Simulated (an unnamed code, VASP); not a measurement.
# Li2S: VASP beside the unnamed code

```xyz
3
Lattice="2.8445 2.8445 0.0000 -2.8445 2.8445 0.0000 0.0000 2.8445 2.8445" Properties=species:S:1:pos:R:3 pbc="T T T"
Li   -1.4223    4.2668    1.4223
Li    1.4223    4.2668    1.4223
S     0.0000    0.0000    0.0000
```

Change from the starting cell: unstrained.

Alike in both runs: task single point; functional r2SCAN; k mesh 8 × 8 × 8; no spin polarisation.

|  | VASP | unnamed code |
| --- | --- | --- |
| version | VASP 6.6.1 | unnamed code |
| potentials or method | VASP PAW PBE potentials, release 64 (Li_sv, S) | PAW with the unnamed code's default frozen-core files, scalar-relativistic |
| plane-wave cutoff (eV) | 830 | 500 |
| occupations | gaussian, width 0.01 eV | fixed |
| valence electrons in the cell | 12 | 12 |

The unnamed code gave:

- gap on the k mesh at the Fermi level (eV): 3.87
- pressure (GPa): 0.0

**Question.** Which values does VASP return?

**Answer.** gap on the k mesh at the Fermi level (eV): 3.86; pressure (GPa): -0.2.

VASP's potentials were made for PBE, not for r2SCAN.

Time and hardware:

- unnamed code: 1.8 s of wall time on 1 thread of an Intel Xeon 6975P-C (Granite Rapids), started by `dft run input.yaml --threads 1 --pin off --max-ram 3072MiB --backend cpu --events-out ev --progress --plain --runs-dir out`.

Each run was timed once on a host shared with other jobs, which can slow it. A run may also have computed things that aren't shown. The unnamed code was a development build.
